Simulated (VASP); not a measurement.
# Ti2SiC2O2 (an interface model) in VASP: single point with PBE+D3(BJ)

Aim: the single point of Ti2SiC2O2 (an interface model) with PBE+D3(BJ).

All numbers are computed with VASP 6.6.1; they aren't measurements. Logs are shortened: lines on timing, memory, paths and dates and some standing lists are left out, and cuts for length are marked.

## (1) The cell of the first run

The cell holds layers of an interface, 7 atoms: a = 3.091 Å, b = 3.091 Å, c = 22.600 Å, α = 90.00°, β = 90.00°, γ = 120.00°.

## (2) Single point, PBE+D3(BJ)

File INCAR:

```
SYSTEM = Ti2SiC2O2
PREC = Accurate ; ENCUT = 520
EDIFF = 1E-6 ; ISMEAR = 0
SIGMA = 0.04 ; LREAL = .False.
LASPH = .True. ; NELM = 120
ALGO = Normal ; ISIF = 2
LWAVE = .False. ; LCHARG = .False.
LDIPOL = .True. ; IDIPOL = 3
DIPOL = 0.5 0.5 0.503 ; GGA = PE
IVDW = 12 ; NBANDS = 33
GGA_COMPAT = .False. ; NELMDL = -8
```

File KPOINTS:

```
regular mesh
0
Gamma
  12 12 1
  0 0 0
```

File POSCAR:

```
Ti2SiC2O2
1.0
    3.0912745583      0.0000000000      0.0000000000
   -1.5456372792      2.6771222976      0.0000000000
    0.0000000000      0.0000000000     22.6000000000
Si C O Ti
1 2 2 2
Direct
    0.3333333333      0.6666666667      0.3376492575
    0.6666666667      0.3333333333      0.3372326479
    0.6666666667      0.3333333333      0.5685241140
    0.0000000000      0.0000000000      0.4726009670
    0.3333333333      0.6666666667      0.6644717304
    0.3333333333      0.6666666667      0.5115074410
    0.0000000000      0.0000000000      0.6257129573
```

Potentials or basis: VASP PAW PBE potentials, release 64 (Si, C, O, Ti_sv).

Command:

```sh
$ cat potpaw_PBE.64/Si/POTCAR potpaw_PBE.64/C/POTCAR potpaw_PBE.64/O/POTCAR potpaw_PBE.64/Ti_sv/POTCAR > POTCAR
$ mpirun -np 1 vasp_std > vasp.out
```

OUTCAR:

```text
SYSTEM = Ti2SiC2O2
   PREC = Accurate
   ENCUT = 520
   EDIFF = 1E-6
   ISMEAR = 0
   LREAL = .False.
   LASPH = .True.
   NELM = 120
   ISIF = 2
   GGA = PE
   IVDW = 12
   NELMDL = -8
 IVDW          = 12

 ion  position               nearest neighbor table
   1  0.333  0.667  0.338-   2 1.78   2 1.78   2 1.78
   2  0.667  0.333  0.337-   1 1.78   1 1.78   1 1.78
   3  0.667  0.333  0.569-   6 2.20   6 2.20   6 2.20   7 2.20   7 2.20   7 2.20
   4  0.000  0.000  0.473-   6 1.99   6 1.99   6 1.99
   5  0.333  0.667  0.664-   7 1.99   7 1.99   7 1.99
   6  0.333  0.667  0.512-   4 1.99   4 1.99   4 1.99   3 2.20   3 2.20   3 2.20
   7  0.000  0.000  0.626-   5 1.99   5 1.99   5 1.99   3 2.20   3 2.20   3 2.20

  LATTYP: Found a hexagonal cell.
 ALAT       =     3.0912745583
 C/A-ratio  =     7.3109002691

  Lattice vectors:

 A1 = (   3.0912745583,   0.0000000000,   0.0000000000)
 A2 = (  -1.5456372792,   2.6771222976,   0.0000000000)
 A3 = (   0.0000000000,   0.0000000000,  22.6000000000)

Analysis of symmetry for initial positions (statically):
=====================================================================
 Subroutine PRICEL returns:
 Original cell was already a primitive cell.

 Routine SETGRP: Setting up the symmetry group for a
 hexagonal supercell.

 Subroutine GETGRP returns: Found  6 space group operations
 (whereof  6 operations were pure point group operations)
 out of a pool of 24 trial point group operations.

The static configuration has the point symmetry C_3v.

Analysis of symmetry for dynamics (positions and initial velocities):
=====================================================================
 Subroutine PRICEL returns:
 Original cell was already a primitive cell.

 Routine SETGRP: Setting up the symmetry group for a
 hexagonal supercell.

 Subroutine GETGRP returns: Found  6 space group operations
 (whereof  6 operations were pure point group operations)
 out of a pool of 24 trial point group operations.

The dynamic configuration has the point symmetry C_3v.

 Subroutine INISYM returns: Found  6 space group operations
 (whereof  6 operations are pure point group operations),
 and found     1 'primitive' translations

----------------------------------------------------------------------------------------

                                     Primitive cell

  volume of cell :     187.0313

  direct lattice vectors                    reciprocal lattice vectors
     3.091274558  0.000000000  0.000000000     0.323491162  0.186767710  0.000000000
    -1.545637279  2.677122298  0.000000000     0.000000000  0.373535419  0.000000000
     0.000000000  0.000000000 22.600000000     0.000000000  0.000000000  0.044247788

  length of vectors
     3.091274558  3.091274558 22.600000000     0.373535419  0.373535419  0.044247788

  position of ions in fractional coordinates (direct lattice)
     0.333333333  0.666666667  0.337649257
     0.666666667  0.333333333  0.337232648
     0.666666667  0.333333333  0.568524114
     0.000000000  0.000000000  0.472600967
     0.333333333  0.666666667  0.664471730
     0.333333333  0.666666667  0.511507441
     0.000000000  0.000000000  0.625712957

  ion indices of the primitive-cell ions
   primitive index   ion index
                 1           1
                 2           2
                 3           3
                 4           4
                 5           5
                 6           6
                 7           7

----------------------------------------------------------------------------------------

 KPOINTS: regular mesh

Automatic generation of k-mesh.
 Grid dimensions read from file:
 generate k-points for:   12   12    1

 Generating k-lattice:

  Cartesian coordinates                     Fractional coordinates (reciprocal lattice)
     0.026957597  0.015563976  0.000000000     0.083333333  0.000000000  0.000000000
     0.000000000  0.031127952  0.000000000     0.000000000  0.083333333  0.000000000
     0.000000000  0.000000000  0.044247788     0.000000000  0.000000000  1.000000000

  Length of vectors
     0.031127952  0.031127952  0.044247788

  Shift w.r.t. Gamma in fractional coordinates (k-lattice)
     0.000000000  0.000000000  0.000000000

 Subroutine IBZKPT returns following result:
 ===========================================

 Found     19 irreducible k-points:

 Following reciprocal coordinates:
            Coordinates               Weight
  0.000000  0.000000  0.000000      1.000000
  0.083333  0.000000  0.000000      6.000000
  0.166667  0.000000  0.000000      6.000000
  0.250000  0.000000  0.000000      6.000000
  0.333333  0.000000  0.000000      6.000000
  0.416667  0.000000  0.000000      6.000000
[... 11 lines left out ...]
  0.333333  0.250000  0.000000     12.000000
  0.333333  0.333333  0.000000      2.000000
   k-points           NKPTS =     19   k-points in BZ     NKDIM =     19   number of bands    NBANDS=     33
   number of dos      NEDOS =    301   number of ions     NIONS =      7
   total plane-waves  NPLWV =  96768
   dimension x,y,z NGX =    24 NGY =   24 NGZ =  168
   dimension x,y,z NGXF=    48 NGYF=   48 NGZF=  336
   ions per type =               1   2   2   2
   NGX,Y,Z   is equivalent  to a cutoff of  12.91, 12.91, 12.36 a.u.
   NGXF,Y,Z  is equivalent  to a cutoff of  25.81, 25.81, 24.72 a.u.
 SYSTEM =  Ti2SiC2O2
   PREC   = accura    normal or accurate (medium, high low for compatibility)
   ISTART =      0    job   : 0-new  1-cont  2-samecut
   ICHARG =      2    charge: 1-file 2-atom 10-const
   ISPIN  =      1    spin polarized calculation?
   LNONCOLLINEAR =      F non collinear calculations
   LSORBIT =      F    spin-orbit coupling
   LASPH  =      T    aspherical Exc in radial PAW
   ENCUT  =  520.0 eV  38.22 Ry    6.18 a.u.   5.75  5.75 42.02*2*pi/ulx,y,z
   NELM   =    120;   NELMIN=  2; NELMDL= -8     # of ELM steps
   EDIFF  = 0.1E-05   stopping-criterion for ELM
   LREAL  =      F    real-space projection
   EDIFFG = 0.1E-04   stopping-criterion for IOM
   NSW    =      0    number of steps for IOM
   IBRION =     -1    ionic relax: 0-MD 1-quasi-New 2-CG
   NFREE  =      0    steps in history (QN), initial steepest desc. (CG)
   ISIF   =      2    stress and relaxation
   ISYM   =      2    0-nonsym 1-usesym 2-fastsym
   POTIM  = 0.5000    time-step for ionic-motion
   TEBEG  =    0.0;   TEEND  =   0.0 temperature during run
   PSTRESS=    0.0 pullay stress
   NELECT =      48.0000    total number of electrons
   NUPDOWN=      -1.0000    fix difference up-down
   EMIN   =  10.00;   EMAX   =-10.00  energy-range for DOS
   EFERMI =   0.00;   METHOD = LEGACY
   ISMEAR =     0;   SIGMA  =   0.04  broadening in eV -4-tet -1-fermi 0-gaus
   EFERMI_NEDOS =   21; number of points for ismear=-14 and -15
   IALGO  =     38    algorithm
   IMIX   =      4    mixing-type and parameters
     AMIX     =   0.40;   BMIX     =  1.00
     AMIX_MAG =   1.60;   BMIX_MAG =  1.00
  volume/ion in A,a.u.               =      26.72       180.31
  Fermi-wavevector in a.u.,A,eV,Ry     =   1.040360  1.965996 14.726264  1.082350
  Thomas-Fermi vector in A             =   2.174933
   LORBIT       =      0    0 simple, 1 ext, 2 COOP (PROOUT), +10 PAW based schemes
   GGA     = PE    functional components
   LHFCALC =     F    Hartree Fock is set to
   AEXX    =    0.0000 exact exchange contribution
   IVDW    =    12    specifies the selected vdW correction
   LEPSILON=     F    determine dielectric tensor
   LRPA    =     F    only Hartree local field effects (RPA)
 non-spin polarized calculation
 Gauss-broadening in eV      SIGMA  =   0.04
  energy-cutoff  :      520.00
  volume of cell :      187.03
 maximum number of plane-waves:      5064
 NGX is ok and might be reduce to    24
   NGX = 11   NGY = 11   NGZ = 85

 dipolmoment           0.000000      0.000000     -0.016693 electrons x Angstroem

 number of electron      47.9999993 magnetization

 dipolmoment           0.000000      0.000000      0.012989 electrons x Angstroem

 Free energy of the ion-electron system (eV)
  ---------------------------------------------------
  ext. energy  EPLUGINS =         0.00000000
  ---------------------------------------------------
  free energy    TOTEN  =       -58.98970594 eV

  energy without entropy =      -58.98933519  energy(sigma->0) =      -58.98952057

 E-fermi :   0.0016     XC(G=0):  -5.3241

 val. band max:       -0.0313670423   @ k =   0.3333   0.3333   0.0000
 cond. band min:       0.0472873983   @ k =   0.5000   0.0000   0.0000
 fundamental gap:      0.0786544405
 Fermi energy:         0.0016093009

 k-point     1 :       0.0000    0.0000    0.0000
  band No.  band energies     occupation
      1     -58.1895      2.00000
      2     -58.1626      2.00000
      3     -34.5250      2.00000
      4     -34.3416      2.00000
      5     -34.2502      2.00000
      6     -34.2502      2.00000
[... 25 lines left out ...]
     32       3.0017      0.00000
     33       3.4375      0.00000

 k-point     2 :       0.0833    0.0000    0.0000
  band No.  band energies     occupation
      1     -58.1860      2.00000
      2     -58.1600      2.00000
      3     -34.5170      2.00000
      4     -34.3477      2.00000
      5     -34.2701      2.00000
      6     -34.2578      2.00000
[... 25 lines left out ...]
     32       3.0162      0.00000
     33       3.6527      0.00000
[... 574 lines left out ...]
     32       3.0835      0.00000
     33       3.8645      0.00000

 k-point    19 :       0.3333    0.3333    0.0000
  band No.  band energies     occupation
      1     -58.1287      2.00000
      2     -58.1207      2.00000
      3     -34.5646      2.00000
      4     -34.5583      2.00000
      5     -34.5030      2.00000
      6     -34.4416      2.00000
[... 25 lines left out ...]
     32       3.4790      0.00000
     33       3.4867      0.00000

------------------------ aborting loop because EDIFF is reached ----------------------------------------

 vacuum level on the upper side and lower side of the slab       (xc-potential included)         0.122        -0.152

 Edisp (eV)   -1.60568

 E8    (eV) :    -0.6674

  FORCE on cell =-STRESS in cart. coord.  units (eV):
  Direction    XX          YY          ZZ          XY          YZ          ZX
  --------------------------------------------------------------------------------------
  -------------------------------------------------------------------------------------
  Total      -4.49716    -4.49716     0.05244     0.00000     0.00000    -0.00000
  in kB     -38.52432   -38.52432     0.44920     0.00000     0.00000    -0.00000
  external pressure =      -25.53 kB  Pullay stress =        0.00 kB

 VOLUME and BASIS-vectors are now :
 -----------------------------------------------------------------------------
  energy-cutoff  :      520.00
  volume of cell :      187.03
      direct lattice vectors                 reciprocal lattice vectors
     3.091274558  0.000000000  0.000000000     0.323491162  0.186767710  0.000000000
    -1.545637279  2.677122298  0.000000000     0.000000000  0.373535419  0.000000000
     0.000000000  0.000000000 22.600000000     0.000000000  0.000000000  0.044247788

 POSITION                                       TOTAL-FORCE (eV/Angst)
 -----------------------------------------------------------------------------------
     -0.00000      1.78475      7.63087        -0.000000      0.000000      0.002041
      1.54564      0.89237      7.62146         0.000000     -0.000000     -0.001558
      1.54564      0.89237     12.84864        -0.000000      0.000000     -0.001029
      0.00000      0.00000     10.68078        -0.000000     -0.000000     -0.052243
     -0.00000      1.78475     15.01706         0.000000      0.000000      0.047557
     -0.00000      1.78475     11.56007        -0.000000      0.000000      0.034901
      0.00000      0.00000     14.14111         0.000000      0.000000     -0.029669
 -----------------------------------------------------------------------------------
    total drift:                                0.000000     -0.000000     -0.000201

  FREE ENERGIE OF THE ION-ELECTRON SYSTEM (eV)
  ---------------------------------------------------
  free  energy   TOTEN  =       -60.5953864694 eV

  energy  without entropy=      -60.5950157271  energy(sigma->0) =      -60.59520110

 vacuum level on the upper side and lower side of the slab         5.318         5.034
```

Run time: 10 min. Hardware: 1 thread of Intel Xeon 8259CL, shared host; peak memory 0.33 GiB.

What came out:

* Free energy: -60.5954 eV
* Largest force: 0.052 eV/Å
* Band gap on the k mesh: 0.08 eV (least direct gap 0.62 eV)
* Dispersion energy per atom: -0.229 eV

Forces on the atoms (eV/Å):
```
Si   0.000  0.000  0.002
C    0.000  0.000 -0.002
C    0.000  0.000 -0.001
O    0.000  0.000 -0.052
O    0.000  0.000  0.048
Ti   0.000  0.000  0.035
Ti   0.000  0.000 -0.030
```
